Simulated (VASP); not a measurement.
Here is a VASP 6.6.1 calculation.

File INCAR:

```
PREC = Accurate
ENCUT = 600
EDIFF = 1E-7
ISMEAR = 0
SIGMA = 0.02
LREAL = False
LASPH = True
NELM = 120
ALGO = Normal
ISIF = 3
LWAVE = False
LCHARG = False
GGA = PE
IBRION = 2
NSW = 100
EDIFFG = -0.002
PSTRESS = 232.0
GGA_COMPAT = False
NELMIN = 4
```

KPOINTS

```
Automatic mesh
0
Gamma
  10 10 10
```

Contents of POSCAR:

```
MgO
1.0
    0.0000000000      2.1085000000      2.1085000000
    2.1085000000      0.0000000000      2.1085000000
    2.1085000000      2.1085000000      0.0000000000
Mg O
1 1
Direct
    0.0000000000      0.0000000000      0.0000000000
    0.5000000000      0.5000000000      0.5000000000
```

Potentials or basis: VASP PAW PBE potentials, release 64 (Mg, O).

Launch:

```sh
$ cat potpaw_PBE.64/Mg/POTCAR potpaw_PBE.64/O/POTCAR > POTCAR
$ mpirun -np 1 vasp_std > vasp.out
```

Estimate the band gap on the k mesh.

5.72 eV.

Predict the relaxed volume.

8.49 Å³/atom.

Estimate the space group after relaxing (to 0.1 Å).

Fm-3m (No. 225).

What does it give for the relaxed cell?

a = 2.885 Å, b = 2.885 Å, c = 2.885 Å, α = 60.00°, β = 60.00°, γ = 60.00°.

Final structure:
```
Mg O
1.0
     0.00000    2.03974    2.03974
     2.03974    0.00000    2.03974
     2.03974    2.03974    0.00000
Mg O
1 1
Direct
  0.00000 0.00000 0.00000
  0.50000 0.50000 0.50000
```

Caveat: the cell is relaxed towards a set pressure, so the run minimises the enthalpy, not the energy. A hybrid or GW would open this gap; PBE tends to underestimate it.

Time and hardware: the PBE cell relaxation behind this (2 atoms in its input) needed 17 s of wall time on one MPI rank of Intel Xeon 8481C. The host was shared with other jobs, which can slow a run.
